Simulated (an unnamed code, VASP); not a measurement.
BAs in VASP and in the unnamed code

File INCAR:

```
  ALGO = Normal
  EDIFF = 1E-6
  ENCUT = 560
  GGA = PE
  GGA_COMPAT = False
  ISIF = 2
  ISMEAR = -1
  LASPH = True
  LCHARG = True
  LNONCOLLINEAR = True
  LORBIT = 11
  LORBMOM = True
  LREAL = False
  LSORBIT = True
  LVHAR = True
  LWAVE = False
  MAGMOM = 0 0 0 0 0 0
  NBANDS = 30
  NELM = 200
  PREC = Accurate
  SIGMA = 0.05
```

KPOINTS

```
k-points
0
Gamma
  10 10 10
```

The input POSCAR:

```
BAs
1.0
    0.0000000000      2.4353452264      2.4353452264
    2.4353452264      0.0000000000      2.4353452264
    2.4353452264      2.4353452264      0.0000000000
As B
1 1
Direct
    0.7500000000      0.7500000000      0.7500000000
    0.0000000000      0.0000000000      0.0000000000
```

The input input.yaml:

```yaml
crystal:
  lattice:
    - [0.0, 2.4353452264, 2.4353452264]
    - [2.4353452264, 0.0, 2.4353452264]
    - [2.4353452264, 2.4353452264, 0.0]
  atoms:
    - { symbol: As, position: [0.75, 0.75, 0.75] }
    - { symbol: B, position: [0.0, 0.0, 0.0] }
hamiltonian:
  xc: pbe
  pseudopotentials: { kind: paw_fr }
magnetization:
  noncollinear: true
  spin_orbit: true
kpoints:
  mp_grid: { grid: [10, 10, 10] }
scf:
  occupations: { method: fermi_dirac, width: 0.05 }
output:
  forces: true
  stress: true
  eigenvalues: true
```

Alike in both runs: task single point; functional PBE; k mesh 10 × 10 × 10; occupations fermi-dirac, width 0.05 eV; non-collinear spin, spin-orbit coupling.

|  | VASP | unnamed code |
| --- | --- | --- |
| version | VASP 6.6.1 | unnamed code |
| potentials or method | VASP PAW PBE potentials, release 64 (As_d, B) | unnamed-code PAW |
| plane-wave cutoff (eV) | 560 | 420 |
| valence electrons in the cell | 18 | 18 |

```tsv
	VASP	unnamed code	unnamed code less VASP
pressure (GPa)	-4.8	-4.6	+0.18
```

Run times:

- unnamed code: 4.1 s of wall time on 2 threads of an AMD EPYC 7R43 (Zen 3), started by `dft run input.yaml --threads 2 --pin off --max-ram 5120MiB --backend cpu --events-out ev --progress --plain --runs-dir out`.

Each run was timed once on a host shared with other jobs, which can slow it. A run may also have computed things that aren't shown. The unnamed code was a development build.
